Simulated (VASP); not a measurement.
# SnS2 (Berndtite-2T) (P-3m1) in VASP: notebook

Aim: see how the results for SnS2 (Berndtite-2T) move with the level of theory and the settings. Levels: PBEsol, LDA. Tasks: single point.

Program: VASP 6.6.1. These are calculated values, not measurements. Logs are shortened: lines on timing, memory, paths and dates and some standing lists are left out, and cuts for length are marked.

**1. The cell of the first run**

It takes space group P-3m1 (No. 164, trigonal). Conventional cell: a = 3.615 Å, b = 3.615 Å, c = 5.829 Å, α = 90.00°, β = 90.00°, γ = 120.00°. Within 3.4 Å of Sn (site symmetry -3m) lie 6 S at 2.55 Å. Within 3.4 Å of S (site symmetry 3m) lie 3 Sn at 2.55 Å.

**2. Single point, PBEsol (volume scaled by 0.98)**

INCAR reads:

```
SYSTEM = SnS2
  PREC = Accurate
  ENCUT = 500
  EDIFF = 1E-6
  ISMEAR = -1
  SIGMA = 0.05
  LREAL = .False.
  LASPH = .True.
  NELM = 120
  ALGO = Normal
  ISIF = 2
  LWAVE = .False.
  LCHARG = .False.
  GGA = PS
  NBANDS = 20
  GGA_COMPAT = .False.
```

KPOINTS reads:

```
regular mesh
0
Gamma
  8 8 5
  0 0 0
```

POSCAR reads:

```
SnS2
1.0
    3.6145764453      0.0000000000      0.0000000000
   -1.8072882227      3.1303150256      0.0000000000
    0.0000000000      0.0000000000      5.8286162630
Sn S
1 2
Direct
    0.0000000000      0.0000000000      0.0000000000
    0.6666666667      0.3333333333      0.7500000000
    0.3333333333      0.6666666667      0.2500000000
```

Potentials or basis: VASP PAW PBE potentials, release 64 (Sn_d, S).

Launch:

```console
$ cat potpaw_PBE.64/Sn_d/POTCAR potpaw_PBE.64/S/POTCAR > POTCAR
$ mpirun -np 1 vasp_std > vasp.out
```

OUTCAR:

```text
SYSTEM = SnS2
   PREC = Accurate
   ENCUT = 500
   EDIFF = 1E-6
   ISMEAR = -1
   LREAL = .False.
   LASPH = .True.
   NELM = 120
   ISIF = 2
   GGA = PS

 ion  position               nearest neighbor table
   1  0.000  0.000  0.000-   2 2.55   3 2.55   2 2.55   3 2.55   2 2.55   3 2.55
   2  0.667  0.333  0.750-   1 2.55   1 2.55   1 2.55
   3  0.333  0.667  0.250-   1 2.55   1 2.55   1 2.55

  LATTYP: Found a hexagonal cell.
 ALAT       =     3.6145764453
 C/A-ratio  =     1.6125309151

  Lattice vectors:

 A1 = (   3.6145764453,   0.0000000000,   0.0000000000)
 A2 = (  -1.8072882227,   3.1303150256,   0.0000000000)
 A3 = (   0.0000000000,   0.0000000000,   5.8286162630)

Analysis of symmetry for initial positions (statically):
=====================================================================
 Subroutine PRICEL returns:
 Original cell was already a primitive cell.

 Routine SETGRP: Setting up the symmetry group for a
 hexagonal supercell.

 Subroutine GETGRP returns: Found 12 space group operations
 (whereof 12 operations were pure point group operations)
 out of a pool of 24 trial point group operations.

The static configuration has the point symmetry D_3d.

Analysis of symmetry for dynamics (positions and initial velocities):
=====================================================================
 Subroutine PRICEL returns:
 Original cell was already a primitive cell.

 Routine SETGRP: Setting up the symmetry group for a
 hexagonal supercell.

 Subroutine GETGRP returns: Found 12 space group operations
 (whereof 12 operations were pure point group operations)
 out of a pool of 24 trial point group operations.

The dynamic configuration has the point symmetry D_3d.

 Subroutine INISYM returns: Found 12 space group operations
 (whereof 12 operations are pure point group operations),
 and found     1 'primitive' translations

----------------------------------------------------------------------------------------

                                     Primitive cell

  volume of cell :      65.9494

  direct lattice vectors                    reciprocal lattice vectors
     3.614576445  0.000000000  0.000000000     0.276657588  0.159728333  0.000000000
    -1.807288223  3.130315026  0.000000000     0.000000000  0.319456665  0.000000000
     0.000000000  0.000000000  5.828616263     0.000000000  0.000000000  0.171567308

  length of vectors
     3.614576445  3.614576445  5.828616263     0.319456665  0.319456665  0.171567308

  position of ions in fractional coordinates (direct lattice)
     0.000000000  0.000000000  0.000000000
     0.666666667  0.333333333  0.750000000
     0.333333333  0.666666667  0.250000000

  ion indices of the primitive-cell ions
   primitive index   ion index
                 1           1
                 2           2
                 3           3

----------------------------------------------------------------------------------------

 KPOINTS: regular mesh

Automatic generation of k-mesh.
 Grid dimensions read from file:
 generate k-points for:    8    8    5

 Generating k-lattice:

  Cartesian coordinates                     Fractional coordinates (reciprocal lattice)
     0.034582198  0.019966042  0.000000000     0.125000000 -0.000000000  0.000000000
     0.000000000  0.039932083  0.000000000     0.000000000  0.125000000  0.000000000
     0.000000000  0.000000000  0.034313462     0.000000000  0.000000000  0.200000000

  Length of vectors
     0.039932083  0.039932083  0.034313462

  Shift w.r.t. Gamma in fractional coordinates (k-lattice)
     0.000000000  0.000000000  0.000000000

 Subroutine IBZKPT returns following result:
 ===========================================

 Found     40 irreducible k-points:

 Following reciprocal coordinates:
            Coordinates               Weight
  0.000000  0.000000  0.000000      1.000000
  0.125000  0.000000  0.000000      6.000000
  0.250000  0.000000  0.000000      6.000000
  0.375000 -0.000000  0.000000      6.000000
  0.500000  0.000000  0.000000      3.000000
  0.125000  0.125000  0.000000      6.000000
[... 16 lines left out ...]
 -0.125000  0.500000  0.200000     12.000000
  0.250000  0.250000  0.200000     12.000000
 [... further k-points ...]
   k-points           NKPTS =     40   k-points in BZ     NKDIM =     40   number of bands    NBANDS=     20
   number of dos      NEDOS =    301   number of ions     NIONS =      3
   total plane-waves  NPLWV =  37632
   dimension x,y,z NGX =    28 NGY =   28 NGZ =   48
   dimension x,y,z NGXF=    56 NGYF=   56 NGZF=   96
   ions per type =               1   2
   NGX,Y,Z   is equivalent  to a cutoff of  12.88, 12.88, 13.69 a.u.
   NGXF,Y,Z  is equivalent  to a cutoff of  25.76, 25.76, 27.38 a.u.
 SYSTEM =  SnS2
   PREC   = accura    normal or accurate (medium, high low for compatibility)
   ISTART =      0    job   : 0-new  1-cont  2-samecut
   ICHARG =      2    charge: 1-file 2-atom 10-const
   ISPIN  =      1    spin polarized calculation?
   LNONCOLLINEAR =      F non collinear calculations
   LSORBIT =      F    spin-orbit coupling
   LASPH  =      T    aspherical Exc in radial PAW
   ENCUT  =  500.0 eV  36.75 Ry    6.06 a.u.   6.59  6.59 10.63*2*pi/ulx,y,z
   NELM   =    120;   NELMIN=  2; NELMDL= -5     # of ELM steps
   EDIFF  = 0.1E-05   stopping-criterion for ELM
   LREAL  =      F    real-space projection
   EDIFFG = 0.1E-04   stopping-criterion for IOM
   NSW    =      0    number of steps for IOM
   IBRION =     -1    ionic relax: 0-MD 1-quasi-New 2-CG
   NFREE  =      0    steps in history (QN), initial steepest desc. (CG)
   ISIF   =      2    stress and relaxation
   ISYM   =      2    0-nonsym 1-usesym 2-fastsym
   POTIM  = 0.5000    time-step for ionic-motion
   TEBEG  =    0.0;   TEEND  =   0.0 temperature during run
   PSTRESS=    0.0 pullay stress
   NELECT =      26.0000    total number of electrons
   NUPDOWN=      -1.0000    fix difference up-down
   EMIN   =  10.00;   EMAX   =-10.00  energy-range for DOS
   EFERMI =   0.00;   METHOD = LEGACY
   ISMEAR =    -1;   SIGMA  =   0.05  broadening in eV -4-tet -1-fermi 0-gaus
   EFERMI_NEDOS =   21; number of points for ismear=-14 and -15
   IALGO  =     38    algorithm
   IMIX   =      4    mixing-type and parameters
     AMIX     =   0.40;   BMIX     =  1.00
     AMIX_MAG =   1.60;   BMIX_MAG =  1.00
  volume/ion in A,a.u.               =      21.98       148.35
  Fermi-wavevector in a.u.,A,eV,Ry     =   1.200408  2.268443 19.605723  1.440980
  Thomas-Fermi vector in A             =   2.336245
   LORBIT       =      0    0 simple, 1 ext, 2 COOP (PROOUT), +10 PAW based schemes
   GGA     = PS    functional components
   LHFCALC =     F    Hartree Fock is set to
   AEXX    =    0.0000 exact exchange contribution
   IVDW    =     0    specifies the selected vdW correction
   LEPSILON=     F    determine dielectric tensor
   LRPA    =     F    only Hartree local field effects (RPA)
 non-spin polarized calculation
  energy-cutoff  :      500.00
  volume of cell :       65.95
 maximum number of plane-waves:      1713
 NGX is ok and might be reduce to    28
   NGX = 13   NGY = 13   NGZ = 21

 number of electron      26.0000000 magnetization

 Free energy of the ion-electron system (eV)
  ---------------------------------------------------
  ext. energy  EPLUGINS =         0.00000000
  ---------------------------------------------------
  free energy    TOTEN  =       -14.24828163 eV

  energy without entropy =      -14.24828157  energy(sigma->0) =      -14.24828160

 E-fermi :   5.6878     XC(G=0):  -9.9536

 val. band max:        4.9678347912   @ k =   0.0000   0.0000   0.0000
 cond. band min:       6.3966386461   @ k =   0.5000   0.0000   0.4000
 fundamental gap:      1.4288038550
 Fermi energy:         5.6878433903

 k-point     1 :       0.0000    0.0000    0.0000
  band No.  band energies     occupation
      1     -15.9111      2.00000
      2     -15.9111      2.00000
      3     -15.8616      2.00000
      4     -15.8293      2.00000
      5     -15.8293      2.00000
      6      -9.0901      2.00000
[... 12 lines left out ...]
     19      14.4733      0.00000
     20      14.4733      0.00000

 k-point     2 :       0.1250    0.0000    0.0000
  band No.  band energies     occupation
      1     -15.9227      2.00000
      2     -15.9009      2.00000
      3     -15.8536      2.00000
      4     -15.8361      2.00000
      5     -15.8283      2.00000
      6      -8.9067      2.00000
[... 12 lines left out ...]
     19      14.0838      0.00000
     20      14.6364      0.00000

 k-point     3 :       0.2500    0.0000    0.0000
  band No.  band energies     occupation
      1     -15.9549      2.00000
      2     -15.8825      2.00000
      3     -15.8553      2.00000
      4     -15.8271      2.00000
      5     -15.8194      2.00000
      6      -8.3770      2.00000
[... 12 lines left out ...]
     19      13.6086      0.00000
     20      15.2054      0.00000

 k-point     4 :       0.3750   -0.0000    0.0000
  band No.  band energies     occupation
      1     -15.9894      2.00000
      2     -15.8749      2.00000
      3     -15.8685      2.00000
      4     -15.8041      2.00000
      5     -15.7995      2.00000
      6      -7.6024      2.00000
[... 12 lines left out ...]
     19      14.6869      0.00000
     20      15.5190      0.00000

 k-point     5 :       0.5000    0.0000    0.0000
  band No.  band energies     occupation
      1     -16.0040      2.00000
      2     -15.8741      2.00000
      3     -15.8738      2.00000
      4     -15.7945      2.00000
      5     -15.7888      2.00000
      6      -7.0408      2.00000
[... 12 lines left out ...]
     19      15.3696      0.00000
     20      15.9514      0.00000

 k-point     6 :       0.1250    0.1250    0.0000
  band No.  band energies     occupation
      1     -15.9400      2.00000
      2     -15.8927      2.00000
      3     -15.8454      2.00000
      4     -15.8414      2.00000
      5     -15.8205      2.00000
      6      -8.5490      2.00000
[... 12 lines left out ...]
     19      13.0503      0.00000
     20      15.1249      0.00000

 k-point     7 :       0.2500    0.1250    0.0000
  band No.  band energies     occupation
      1     -15.9673      2.00000
      2     -15.8869      2.00000
      3     -15.8567      2.00000
      4     -15.8263      2.00000
      5     -15.8006      2.00000
      6      -7.8845      2.00000
[... 12 lines left out ...]
     19      13.0679      0.00000
     20      15.5514      0.00000
[... 277 lines left out ...]
 k-point    20 :       0.2500    0.1250    0.2000
  band No.  band energies     occupation
      1     -15.9674      2.00000
      2     -15.8869      2.00000
      3     -15.8567      2.00000
      4     -15.8263      2.00000
      5     -15.8006      2.00000
      6      -7.8356      2.00000
[... 12 lines left out ...]
     19      13.5145      0.00000
     20      15.3243      0.00000

 k-point    21 :      -0.1250    0.3750    0.2000
  band No.  band energies     occupation
      1     -15.9674      2.00000
      2     -15.8869      2.00000
      3     -15.8568      2.00000
      4     -15.8263      2.00000
      5     -15.8006      2.00000
      6      -7.8338      2.00000
[... 12 lines left out ...]
     19      13.0269      0.00000
     20      15.1163      0.00000

 k-point    22 :       0.3750    0.1250    0.2000
  band No.  band energies     occupation
      1     -15.9884      2.00000
      2     -15.8862      2.00000
      3     -15.8648      2.00000
      4     -15.8045      2.00000
      5     -15.7924      2.00000
      6      -7.0802      2.00000
[... 12 lines left out ...]
     19      14.8000      0.00000
     20      16.2254      0.00000

 k-point    23 :      -0.1250    0.5000    0.2000
  band No.  band energies     occupation
      1     -15.9884      2.00000
      2     -15.8862      2.00000
      3     -15.8648      2.00000
      4     -15.8045      2.00000
      5     -15.7924      2.00000
      6      -7.0793      2.00000
[... 12 lines left out ...]
     19      14.6958      0.00000
     20      15.5083      0.00000

 k-point    24 :       0.2500    0.2500    0.2000
  band No.  band energies     occupation
      1     -15.9662      2.00000
      2     -15.9047      2.00000
      3     -15.8483      2.00000
      4     -15.8252      2.00000
      5     -15.7927      2.00000
      6      -7.1397      2.00000
[... 12 lines left out ...]
     19      12.8368      0.00000
     20      15.2102      0.00000

 [... further k-points ...]
[... 5 lines left out ...]
  --------------------------------------------------------------------------------------
  -------------------------------------------------------------------------------------
  Total        1.1950091      1.1950091      1.1964164     -0.0000000      0.0000000     -0.0000000
  in kB       29.0315930     29.0315930     29.0657815     -0.0000000      0.0000000     -0.0000000
  external PRESSURE =      29.0429892 kB  Pullay stress =       0.0000000 kB

 VOLUME and BASIS-vectors are now :
 -----------------------------------------------------------------------------
  energy-cutoff  :      500.00
  volume of cell :       65.95
      direct lattice vectors                 reciprocal lattice vectors
     3.614576445  0.000000000  0.000000000     0.276657588  0.159728333  0.000000000
    -1.807288223  3.130315026  0.000000000     0.000000000  0.319456665  0.000000000
     0.000000000  0.000000000  5.828616263     0.000000000  0.000000000  0.171567308

 POSITION                                       TOTAL-FORCE (eV/Angst)
 -----------------------------------------------------------------------------------
      0.00000      0.00000      0.00000         0.000000      0.000000      0.000000
      1.80729      1.04344      4.37146         0.000000      0.000000     -0.305094
     -0.00000      2.08688      1.45715        -0.000000      0.000000      0.305094
 -----------------------------------------------------------------------------------
    total drift:                               -0.000000     -0.000000     -0.000000

  FREE ENERGIE OF THE ION-ELECTRON SYSTEM (eV)
  ---------------------------------------------------
  free  energy   TOTEN  =       -14.2482816290 eV

  energy  without entropy=      -14.2482815689  energy(sigma->0) =      -14.24828160
```

Wall time 35 s (1 thread of Intel Xeon Platinum 8375C at 2.90GHz (Ice Lake), shared host); peak memory 0.2 GiB.

What came out:

| Property | Result |
| --- | --- |
| Free energy | -14.2483 eV |
| Pressure | 2.9 GPa |
| Largest force | 0.305 eV/Å |
| Band gap on the k mesh | 1.43 eV, indirect (least direct gap 1.92 eV) |

Forces on the atoms (eV/Å):
```
Sn   0.000  0.000  0.000
S    0.000  0.000 -0.305
S    0.000  0.000  0.305
```

Levels at points of the mesh, in eV from the valence-band top:
| k point | band 10 | band 11 | band 12 | band 13 | band 14 | band 15 | band 16 | band 17 |
| --- | --- | --- | --- | --- | --- | --- | --- | --- |
| (0.00, 0.00, 0.00) | -0.68 | -0.38 | -0.38 | 0.00 | 2.03 | 3.54 | 5.42 | 5.42 |
| (0.50, 0.00, 0.00) | -2.89 | -2.68 | -1.13 | -0.30 | 1.69 | 4.39 | 5.79 | 6.12 |

Caveat: the cell differs from its parent crystal (volume scaled by 0.98); the PAW data sets were made with another functional, which shifts forces and pressure a little; spin-orbit coupling is left out, which moves the levels of the heavy elements; this functional lacks dispersion, which binds the layers, so the pressure and a relaxed spacing across them are unreliable.

**3. Single point, LDA**

This run uses another cell than the first one, of 22.43 Å³/atom, 1.020 times its volume.

INCAR reads:

```
SYSTEM = SnS2
PREC = Accurate
ENCUT = 500
EDIFF = 1E-6
ISMEAR = -5
SIGMA = 0.05
LREAL = .False.
LASPH = .True.
NELM = 120
ALGO = Normal
ISIF = 2
LWAVE = .False.
LCHARG = .True.
LELF = .True.
LVHAR = .True.
NBANDS = 20
GGA_COMPAT = .False.
```

KPOINTS is that of step 2.

POSCAR reads:

```
SnS2
1.0
    3.6390000000      0.0000000000      0.0000000000
   -1.8195000000      3.1514664444      0.0000000000
    0.0000000000      0.0000000000      5.8680000000
Sn S
1 2
Direct
    0.0000000000      0.0000000000      0.0000000000
    0.6666666667      0.3333333333      0.7500000000
    0.3333333333      0.6666666667      0.2500000000
```

Potentials or basis: VASP PAW LDA potentials, release 64 (Sn_d, S).

Launch:

```console
$ cat potpaw_LDA.64/Sn_d/POTCAR potpaw_LDA.64/S/POTCAR > POTCAR
$ mpirun -np 1 vasp_std > vasp.out
```

OUTCAR:

```text
SYSTEM = SnS2
   PREC = Accurate
   ENCUT = 500
   EDIFF = 1E-6
   ISMEAR = -5
   LREAL = .False.
   LASPH = .True.
   NELM = 120
   ISIF = 2

 ion  position               nearest neighbor table
   1  0.000  0.000  0.000-   2 2.56   3 2.56   2 2.56   3 2.56   2 2.56   3 2.56
   2  0.667  0.333  0.750-   1 2.56   1 2.56   1 2.56
   3  0.333  0.667  0.250-   1 2.56   1 2.56   1 2.56

  LATTYP: Found a hexagonal cell.
 ALAT       =     3.6390000000
 C/A-ratio  =     1.6125309151

  Lattice vectors:

 A1 = (   3.6390000000,   0.0000000000,   0.0000000000)
 A2 = (  -1.8195000000,   3.1514664444,   0.0000000000)
 A3 = (   0.0000000000,   0.0000000000,   5.8680000000)

Analysis of symmetry for initial positions (statically):
=====================================================================
 Subroutine PRICEL returns:
 Original cell was already a primitive cell.

 Routine SETGRP: Setting up the symmetry group for a
 hexagonal supercell.

 Subroutine GETGRP returns: Found 12 space group operations
[... 158 lines left out ...]
   NGX = 13   NGY = 13   NGZ = 21

 number of electron      26.0000007 magnetization

 Free energy of the ion-electron system (eV)
  ---------------------------------------------------
  ext. energy  EPLUGINS =         0.00000000
  ---------------------------------------------------
  free energy    TOTEN  =       -15.06669772 eV

  energy without entropy =      -15.06669772  energy(sigma->0) =      -15.06669772

 E-fermi :   4.6661     XC(G=0): -10.0271

 val. band max:        4.6506074658   @ k =   0.0000   0.0000   0.0000
 cond. band min:       5.9575920491   @ k =   0.5000   0.0000   0.4000
 fundamental gap:      1.3069845833
 Fermi energy:         4.6661196039

 k-point     1 :       0.0000    0.0000    0.0000
  band No.  band energies     occupation
      1     -16.2483      2.00000
      2     -16.2483      2.00000
      3     -16.1985      2.00000
      4     -16.1703      2.00000
      5     -16.1703      2.00000
      6      -9.2321      2.00000
[... 541 lines left out ...]
     19      12.4833      0.00000
     20      14.7423      0.00000

 [... further k-points ...]
[... 5 lines left out ...]
  --------------------------------------------------------------------------------------
  -------------------------------------------------------------------------------------
  Total       -0.2939167     -0.2939167     -0.3129070      0.0000000     -0.0000000      0.0000000
  in kB       -6.9976147     -6.9976147     -7.4497386      0.0000000     -0.0000000      0.0000000
  external PRESSURE =      -7.1483227 kB  Pullay stress =       0.0000000 kB

 VOLUME and BASIS-vectors are now :
 -----------------------------------------------------------------------------
  energy-cutoff  :      500.00
  volume of cell :       67.30
      direct lattice vectors                 reciprocal lattice vectors
     3.639000000  0.000000000  0.000000000     0.274800769  0.158656298  0.000000000
    -1.819500000  3.151466444  0.000000000     0.000000000  0.317312596  0.000000000
     0.000000000  0.000000000  5.868000000     0.000000000  0.000000000  0.170415815

 POSITION                                       TOTAL-FORCE (eV/Angst)
 -----------------------------------------------------------------------------------
      0.00000      0.00000      0.00000         0.000000      0.000000      0.000000
      1.81950      1.05049      4.40100        -0.000000      0.000000      0.000499
     -0.00000      2.10098      1.46700         0.000000     -0.000000     -0.000499
 -----------------------------------------------------------------------------------
    total drift:                               -0.000000     -0.000000     -0.000000

  FREE ENERGIE OF THE ION-ELECTRON SYSTEM (eV)
  ---------------------------------------------------
  free  energy   TOTEN  =       -15.0666977218 eV

  energy  without entropy=      -15.0666977218  energy(sigma->0) =      -15.06669772
```

Wall time 34 s (1 thread of Intel Xeon Platinum 8488C (Sapphire Rapids), shared host); peak memory 0.18 GiB.

Results:

* Free energy: -15.0667 eV
* Pressure: -0.7 GPa
* Band gap on the k mesh: 1.31 eV, indirect (least direct gap 1.77 eV)

Caveat: spin-orbit coupling is left out, which moves the levels of the heavy elements. A k mesh can miss the band edges.
